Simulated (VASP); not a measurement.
# Y (Fm-3m) in VASP: further runs, part 3 of 3

VASP 6.6.1.

### 7 Single point, PBEsol (equal strain along all axes, cell held: +3.0 %)

Contents of INCAR:

```
PREC     = Accurate       # precision mode
ENCUT    = 520            # plane-wave cutoff, eV
EDIFF    = 1E-6           # SCF threshold, eV
ISMEAR   = 0              # smearing method
SIGMA    = 0.1            # smearing width, eV
LREAL    = F              # projectors in reciprocal space
LASPH    = T              # aspherical terms in the spheres
NELM     = 80             # most SCF steps
ALGO     = Fast           # electronic algorithm
ISIF     = 2              # what is computed and relaxed
LWAVE    = F              # write WAVECAR
LCHARG   = T              # write CHGCAR
GGA      = PS             # functional
LELF     = T              # ELF
LVHAR    = T            
NBANDS   = 18             # bands
```

Contents of KPOINTS:

```
Automatic mesh
0
Gamma
  14 14 10
```

Contents of POSCAR:

```
Y
1.0
    2.5631265264      2.5631265264      0.0000000000
   -2.5631265264      2.5631265264      0.0000000000
    0.0000000000      0.0000000000      5.1262530528
Y
2
Direct
    0.0000000000      0.0000000000      0.0000000000
    0.5000000000      0.5000000000      0.5000000000
```

Potentials or basis: VASP PAW PBE potentials, release 64 (Y_sv).

Started as:

```
$ cat potpaw_PBE.64/Y_sv/POTCAR > POTCAR
$ mpirun -np 1 vasp_std > vasp.out
```

OUTCAR:

```text
PREC = Accurate
   ENCUT = 520
   EDIFF = 1E-6
   ISMEAR = 0
   LREAL = F
   LASPH = T
   NELM = 80
   ISIF = 2
   GGA = PS

 ion  position               nearest neighbor table
   1  0.000  0.000  0.000-   2 3.62   2 3.62   2 3.62   2 3.62   2 3.62   2 3.62   2 3.62   2 3.62

   2  0.500  0.500  0.500-   1 3.62   1 3.62   1 3.62   1 3.62   1 3.62   1 3.62   1 3.62   1 3.62

  LATTYP: Found a simple tetragonal cell.
 ALAT       =     3.6248082957
 C/A-ratio  =     1.4142135624

  Lattice vectors:

 A1 = (   2.5631265264,   2.5631265264,   0.0000000000)
 A2 = (  -2.5631265264,   2.5631265264,   0.0000000000)
 A3 = (   0.0000000000,   0.0000000000,   5.1262530528)

Analysis of symmetry for initial positions (statically):
=====================================================================
 Subroutine PRICEL returns following result:

  LATTYP: Found a face centered cubic cell.
 ALAT       =     5.1262530528

  Lattice vectors:

 A1 = (   0.0000000000,  -2.5631265264,  -2.5631265264)
 A2 = (   2.5631265264,   0.0000000000,  -2.5631265264)
 A3 = (   2.5631265264,  -2.5631265264,   0.0000000000)

   2 primitive cells build up your supercell.

 Routine SETGRP: Setting up the symmetry group for a
 simple tetragonal supercell.

 Subroutine GETGRP returns: Found 16 space group operations
 (whereof 16 operations were pure point group operations)
 out of a pool of 16 trial point group operations.

The static configuration has the point symmetry D_4h.

Analysis of symmetry for dynamics (positions and initial velocities):
=====================================================================
 Subroutine PRICEL returns following result:

  LATTYP: Found a face centered cubic cell.
 ALAT       =     5.1262530528

  Lattice vectors:

 A1 = (   0.0000000000,  -2.5631265264,  -2.5631265264)
 A2 = (   2.5631265264,   0.0000000000,  -2.5631265264)
 A3 = (   2.5631265264,  -2.5631265264,   0.0000000000)

   2 primitive cells build up your supercell.

 Routine SETGRP: Setting up the symmetry group for a
 simple tetragonal supercell.

 Subroutine GETGRP returns: Found 16 space group operations
 (whereof 16 operations were pure point group operations)
 out of a pool of 16 trial point group operations.

The dynamic configuration has the point symmetry D_4h.

 Subroutine INISYM returns: Found 16 space group operations
 (whereof 16 operations are pure point group operations),
 and found     2 'primitive' translations

----------------------------------------------------------------------------------------

                                     Primitive cell

  volume of cell :      33.6775

  direct lattice vectors                    reciprocal lattice vectors
     0.000000000 -2.563126526 -2.563126526    -0.195074256 -0.195074256 -0.195074256
     2.563126526  0.000000000 -2.563126526     0.195074256  0.195074256 -0.195074256
     2.563126526 -2.563126526  0.000000000     0.195074256 -0.195074256  0.195074256

  length of vectors
     3.624808296  3.624808296  3.624808296     0.337878523  0.337878523  0.337878523

  position of ions in fractional coordinates (direct lattice)
     0.000000000  0.000000000  0.000000000

  ion indices of the primitive-cell ions
[... 23 lines left out ...]

 Subroutine IBZKPT returns following result:
 ===========================================

 Found    216 irreducible k-points:

 Following reciprocal coordinates:
            Coordinates               Weight
  0.000000  0.000000  0.000000      1.000000
  0.071429  0.000000  0.000000      4.000000
  0.142857  0.000000  0.000000      4.000000
  0.214286  0.000000  0.000000      4.000000
  0.285714  0.000000  0.000000      4.000000
  0.357143  0.000000  0.000000      4.000000
[... 16 lines left out ...]
  0.285714  0.214286  0.000000      8.000000
  0.357143  0.214286  0.000000      8.000000
 [... further k-points ...]
   k-points           NKPTS =    216   k-points in BZ     NKDIM =    216   number of bands    NBANDS=     18
   number of dos      NEDOS =    301   number of ions     NIONS =      2
   total plane-waves  NPLWV =  31360
   dimension x,y,z NGX =    28 NGY =   28 NGZ =   40
   dimension x,y,z NGXF=    56 NGYF=   56 NGZF=   80
   ions per type =               2
   NGX,Y,Z   is equivalent  to a cutoff of  12.84, 12.84, 12.97 a.u.
   NGXF,Y,Z  is equivalent  to a cutoff of  25.68, 25.68, 25.94 a.u.
 SYSTEM =  unknown system
   PREC   = accura    normal or accurate (medium, high low for compatibility)
   ISTART =      0    job   : 0-new  1-cont  2-samecut
   ICHARG =      2    charge: 1-file 2-atom 10-const
   ISPIN  =      1    spin polarized calculation?
   LNONCOLLINEAR =      F non collinear calculations
   LSORBIT =      F    spin-orbit coupling
   LASPH  =      T    aspherical Exc in radial PAW
   ENCUT  =  520.0 eV  38.22 Ry    6.18 a.u.   6.74  6.74  9.53*2*pi/ulx,y,z
   NELM   =     80;   NELMIN=  2; NELMDL= -5     # of ELM steps
   EDIFF  = 0.1E-05   stopping-criterion for ELM
   LREAL  =      F    real-space projection
   EDIFFG = 0.1E-04   stopping-criterion for IOM
   NSW    =      0    number of steps for IOM
   IBRION =     -1    ionic relax: 0-MD 1-quasi-New 2-CG
   NFREE  =      0    steps in history (QN), initial steepest desc. (CG)
   ISIF   =      2    stress and relaxation
   ISYM   =      2    0-nonsym 1-usesym 2-fastsym
   POTIM  = 0.5000    time-step for ionic-motion
   TEBEG  =    0.0;   TEEND  =   0.0 temperature during run
   PSTRESS=    0.0 pullay stress
   NELECT =      22.0000    total number of electrons
   NUPDOWN=      -1.0000    fix difference up-down
   EMIN   =  10.00;   EMAX   =-10.00  energy-range for DOS
   EFERMI =   0.00;   METHOD = LEGACY
   ISMEAR =     0;   SIGMA  =   0.10  broadening in eV -4-tet -1-fermi 0-gaus
   EFERMI_NEDOS =   21; number of points for ismear=-14 and -15
   IALGO  =     68    algorithm
   IMIX   =      4    mixing-type and parameters
     AMIX     =   0.40;   BMIX     =  1.00
     AMIX_MAG =   1.60;   BMIX_MAG =  1.00
  volume/ion in A,a.u.               =      33.68       227.27
  Fermi-wavevector in a.u.,A,eV,Ry     =   1.127437  2.130547 17.294564  1.271115
  Thomas-Fermi vector in A             =   2.264123
   LORBIT       =      0    0 simple, 1 ext, 2 COOP (PROOUT), +10 PAW based schemes
   GGA     = PS    functional components
   LHFCALC =     F    Hartree Fock is set to
   AEXX    =    0.0000 exact exchange contribution
   IVDW    =     0    specifies the selected vdW correction
   LEPSILON=     F    determine dielectric tensor
   LRPA    =     F    only Hartree local field effects (RPA)
 non-spin polarized calculation
 RMM-DIIS sequential band-by-band and
 Gauss-broadening in eV      SIGMA  =   0.10
  energy-cutoff  :      520.00
  volume of cell :       67.36
 maximum number of plane-waves:      1868
 NGX is ok and might be reduce to    28

 number of electron      21.9999998 magnetization

 Free energy of the ion-electron system (eV)
  ---------------------------------------------------
  ext. energy  EPLUGINS =         0.00000000
  ---------------------------------------------------
  free energy    TOTEN  =       -13.54631399 eV

  energy without entropy =      -13.52960302  energy(sigma->0) =      -13.53795850

 E-fermi :   2.8227     XC(G=0):  -9.4340

 val. band max:        2.8212853858   @ k =   0.2857   0.2143   0.1000
 cond. band min:       2.8234953159   @ k =   0.4286   0.0714   0.2000
 fundamental gap:      0.0022099301
 Fermi energy:         2.8227409220

 k-point     1 :       0.0000    0.0000    0.0000
  band No.  band energies     occupation
      1     -39.8597      2.00000
      2     -39.7846      2.00000
      3     -20.0762      2.00000
      4     -19.7804      2.00000
      5     -19.7804      2.00000
      6     -19.5980      2.00000
[... 481 lines left out ...]
      5     -19.8868      2.00000
      6     -19.7655      2.00000
[... 10 lines left out ...]
     17       6.0461      0.00000
     18       7.5180      0.00000

 [... further k-points ...]

------------------------ aborting loop because EDIFF is reached ----------------------------------------

  FORCE on cell =-STRESS in cart. coord.  units (eV):
  Direction    XX          YY          ZZ          XY          YZ          ZX
  --------------------------------------------------------------------------------------
  -------------------------------------------------------------------------------------
  Total       -1.3977249     -1.3977249     -1.3935190      0.0000000      0.0000000      0.0000000
  in kB      -33.2477418    -33.2477418    -33.1476967      0.0000000      0.0000000      0.0000000
  external PRESSURE =     -33.2143934 kB  Pullay stress =       0.0000000 kB

 VOLUME and BASIS-vectors are now :
 -----------------------------------------------------------------------------
  energy-cutoff  :      520.00
  volume of cell :       67.36
      direct lattice vectors                 reciprocal lattice vectors
     2.563126526  2.563126526  0.000000000     0.195074256  0.195074256  0.000000000
    -2.563126526  2.563126526  0.000000000    -0.195074256  0.195074256  0.000000000
     0.000000000  0.000000000  5.126253053     0.000000000  0.000000000  0.195074256

 POSITION                                       TOTAL-FORCE (eV/Angst)
 -----------------------------------------------------------------------------------
      0.00000      0.00000      0.00000        -0.000000     -0.000000      0.000000
      0.00000      2.56313      2.56313         0.000000      0.000000     -0.000000
 -----------------------------------------------------------------------------------
    total drift:                               -0.000000      0.000000      0.000000

  FREE ENERGIE OF THE ION-ELECTRON SYSTEM (eV)
  ---------------------------------------------------
  free  energy   TOTEN  =       -13.5463139928 eV

  energy  without entropy=      -13.5296030162  energy(sigma->0) =      -13.53795850
```

Wall time 2.8 min (1 thread of Intel Xeon 6975P-C (Granite Rapids), shared host); peak memory 0.37 GiB.

Results:

```
Free energy            : -13.5463 eV
Pressure               : -3.3 GPa
Band gap on the k mesh : zero (bands 11 and 12 overlap by 1.35 eV)
```

Levels at points of the mesh, in eV from the Fermi level:
```tsv
k point	band 8	band 9	band 10	band 11	band 12	band 13	band 14	band 15
(0.00, 0.00, 0.00)	-22.42	-4.72	-1.68	-0.82	1.73	1.73	1.73	1.94
(0.50, 0.00, 0.00)	-22.49	-1.65	-1.65	0.31	0.31	0.63	0.63	2.51
(0.50, 0.50, 0.00)	-22.60	-1.68	-1.68	-0.82	-0.82	1.94	1.94	5.07
(0.00, 0.00, 0.50)	-22.51	-2.97	-2.97	0.19	0.19	1.72	1.72	2.86
(0.50, 0.00, 0.50)	-22.49	-1.95	-1.95	0.53	0.53	1.58	1.58	1.58
(0.50, 0.50, 0.50)	-22.61	-0.71	-0.71	0.23	0.23	0.23	0.23	2.51
```

Caveat: the cell differs from its parent crystal (equal strain along all axes, cell held: +3.0 %); the cell stands under tension; the PAW data sets were made with another functional, which shifts forces and pressure a little.

### 8 Overview

```csv
cell,further INCAR settings,gap on the mesh (eV),pressure (GPa)
"a = 3.414, b = 3.414, c = 4.828 Å, 2 atoms",ALGO = Fast; EDIFF = 1e-06; NBANDS = 18,none,4.2
"a = 3.449, b = 3.449, c = 4.877 Å, 2 atoms",ALGO = Fast; EDIFF = 1e-06; NBANDS = 18,none,2.6
"a = 3.484, b = 3.484, c = 4.927 Å, 2 atoms",ALGO = Fast; EDIFF = 1e-07; NBANDS = 18,none,1.2
"a = 3.554, b = 3.554, c = 5.027 Å, 2 atoms",ALGO = Fast; EDIFF = 1e-07; NBANDS = 18,none,-1.3
"a = 3.590, b = 3.590, c = 5.076 Å, 2 atoms",ALGO = Fast; EDIFF = 1e-07; NBANDS = 18,none,-2.4
"a = 3.625, b = 3.625, c = 5.126 Å, 2 atoms",ALGO = Fast; EDIFF = 1e-06; NBANDS = 18,none,-3.3
```

Alike in all rows: task single point; level PBEsol; potentials or basis VASP PAW PBE potentials, release 64 (Y_sv); no spin polarisation; k mesh 14 × 14 × 10; cutoff (eV) 520; smearing gaussian 0.1 eV.

Caveats: the PAW data sets were made with another functional, which shifts forces and pressure a little; the cell stands under pressure (at least some runs); the cell stands under tension (at least some runs).

Absolute energies hang on the potentials; compare differences alone.
